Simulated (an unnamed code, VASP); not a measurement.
SrTe: VASP beside the unnamed code

File POSCAR:

```
SrTe
1.0
    4.0789690153      0.0000000000      0.0000000000
    0.0000000000      4.0789690153      0.0000000000
    0.0000000000      0.0000000000      4.0789690153
Sr Te
1 1
Direct
    0.0000000000      0.0000000000      0.0000000000
    0.5000000000      0.5000000000      0.5000000000
```

Contents of INCAR.step1:

```
  PREC = Accurate
  ENCUT = 400
  EDIFF = 1E-5
  ISMEAR = 0
  SIGMA = 0.01
  LREAL = F
  LASPH = T
  NELM = 120
  ALGO = Normal
  ISIF = 2
  LWAVE = T
  LCHARG = F
  GGA = PE
  NBANDS = 15
  GGA_COMPAT = F
```

Contents of INCAR.step2:

```
  PREC = Accurate
  ENCUT = 400
  EDIFF = 1E-6
  ISMEAR = 0
  SIGMA = 0.01
  LREAL = F
  LASPH = T
  NELM = 120
  ALGO = Normal
  ISIF = 2
  LWAVE = F
  LCHARG = F
  GGA = PE
  LHFCALC = T
  AEXX = 0.35
  HFSCREEN = 0.1
  PRECFOCK = Normal
  ISTART = 1
  NBANDS = 15
  GGA_COMPAT = F
```

Contents of KPOINTS:

```
Automatic mesh
0
Gamma
  4 4 4
```

Input for the unnamed code:

```yaml
crystal:
  lattice:
    - [4.0789690153, 0.0, 0.0]
    - [0.0, 4.0789690153, 0.0]
    - [0.0, 0.0, 4.0789690153]
  atoms:
    - { symbol: Sr, position: [0.0, 0.0, 0.0] }
    - { symbol: Te, position: [0.5, 0.5, 0.5] }
kpoints:
  mp_grid: { grid: [4, 4, 4] }
hamiltonian:
  xc: { exchange: pbe, correlation: pbe, exx: { coeff: 0.35, omega: 0.1 } }
scf:
  occupations: { method: fixed }
  n_extra_bands: 4
output:
  forces: true
  stress: true
  eigenvalues: true
```

Alike in both runs: task single point; functional PBE-based screened hybrid with a share of 0.35 of exact exchange and HFSCREEN = 0.1; k mesh 4 × 4 × 4; no spin polarisation.

```csv
,VASP,unnamed code
version,VASP 6.6.1,unnamed code
potentials or method,"VASP PAW PBE potentials, release 64 (Sr_sv, Te)",plane waves
plane-wave cutoff (eV),400,420
occupations,"gaussian, width 0.01 eV",fixed
valence electrons in the cell,16,26
```

The unnamed code gave:

- gap on the k mesh at the Fermi level (eV): 1.75
- pressure (GPa): -0.4

**Question.** Estimate VASP's values.

**Answer.** gap on the k mesh at the Fermi level (eV): 1.79; pressure (GPa): -0.6.

VASP's potentials were made for PBE, not for PBE-based screened hybrid. VASP's potentials hold 16 valence electrons a cell and the unnamed code's 26, so a difference there can come from the potentials and not from the codes. The unnamed code's warnings: stress exchange threshold loose, stress scf threshold loose.

Neither program's run includes spin-orbit coupling.

How long it took:

- unnamed code: 13 s of wall time on 4 threads of an Arm Neoverse N1, started by `dft run input.yaml --threads 4 --pin off --max-ram 3686MiB --backend cpu --events-out ev --progress --plain --runs-dir out`.

Each time is that of a single run on a host shared with other jobs, which can slow it. A run may also have computed things that aren't shown. The unnamed code was a development build. These times show the scale of the cost.
